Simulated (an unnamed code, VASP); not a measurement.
# One calculation of Al2GaP3, two programs

```
Al P Ga
1.0
    -1.94801    1.94801    8.25512
     1.94801   -1.94801    8.25512
     1.94801    1.94801   -8.25512
Al P Ga
2 3 1
Direct
  0.83333 0.83333 0.00000
  0.16667 0.16667 0.00000
  0.25000 0.75000 0.50000
  0.58370 0.08370 0.50000
  0.91630 0.41630 0.50000
  0.50000 0.50000 0.00000
```

Alike in both runs: task single point; functional PBE; k mesh 8 × 8 × 8; no spin polarisation.

|  | VASP | unnamed code |
| --- | --- | --- |
| version | VASP 6.6.1 | unnamed code |
| potentials or method | VASP PAW PBE potentials, release 64 (Al, P, Ga_d) | plane waves, PAW |
| plane-wave cutoff (eV) | 520 | 420 |
| occupations | gaussian, width 0.01 eV | fixed |
| valence electrons in the cell | 34 | 34 |

The unnamed code gave:

```
gap on the k mesh at the Fermi level (eV) : 1.64
pressure (GPa)                            : 0.0
```

Problem. Estimate VASP's values.

Solution. gap on the k mesh at the Fermi level (eV): 1.64; pressure (GPa): -0.1.

How long it took:

- unnamed code: 8.9 s of wall time on 2 threads of an Arm Neoverse V2, started by `dft run input.yaml --threads 2 --pin off --max-ram 3686MiB --backend cpu --events-out ev --progress --plain --runs-dir out`.

Each time is that of a single run on a host shared with other jobs, which can slow it. A run may also have computed things that aren't shown. The unnamed code was a development build.
